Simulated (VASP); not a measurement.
A run of VASP 6.6.1:

The input INCAR:

```
PREC = Accurate
ENCUT = 1000
EDIFF = 1E-6
ISMEAR = -1
SIGMA = 0.05
LREAL = Auto
LASPH = True
NELM = 200
ALGO = Normal
ISIF = 2
LWAVE = False
LCHARG = False
ISPIN = 2
MAGMOM = 1 1 1 1 1 1 1 1 1 1 1 1 1 1 1 1
LORBIT = 11
GGA = PE
IVDW = 12
NBANDS = 66
GGA_COMPAT = False
```

KPOINTS

```
regular mesh
0
Gamma
  1 1 1
```

Contents of POSCAR:

```
O
1.0
    6.9685670000      0.0000000000      0.0000000000
    0.0000000000      6.9685670000      0.0000000000
    0.0000000000      0.0000000000      6.9685670000
O
16
Direct
    0.8478526102      0.3975017315      0.8706977346
    0.7042174516      0.4419810077      0.9600651831
    0.2323619202      0.3842867382      1.1403529172
    0.2671010815      0.2562157724      1.0258684124
    0.8200670828      0.1339560375      0.4789992999
    0.7922804143      0.1612450134      0.3086551528
    0.3743155874      0.4019092552      0.5774497843
    0.2752401447      0.5192449941      0.6613630775
    0.3773886368      0.8579913636      0.3855505906
    0.2689679220      0.9916844538      0.4179395337
    0.5716715025      0.9831295412      0.8307953155
    0.5816368217      0.8810998226      0.9727549181
    0.0980848936      0.8187538548      0.9885717454
    0.0350564136      0.8701890982      0.8335667622
    0.7580159904      0.6200791893      0.4534459043
    0.9105252270      0.6706823265      0.3842218684
```

Potentials or basis: VASP PAW PBE potentials, release 64 (O_h).

The run is started by

```console
$ cat potpaw_PBE.64/O_h/POTCAR > POTCAR
$ mpirun -np 1 vasp_gam > vasp.out
```

Hardware: 1 thread of Intel(R) Xeon(R) Platinum 8259CL CPU @ 2.50GHz (Skylake/Cascade Lake) (shared host).

Estimate the wall time of this run.

Wall time 5 min on 1 thread of Intel(R) Xeon(R) Platinum 8259CL CPU @ 2.50GHz (Skylake/Cascade Lake) (shared host), peak memory 0.93 GiB. Counts: scf iterations 15, k points 1.
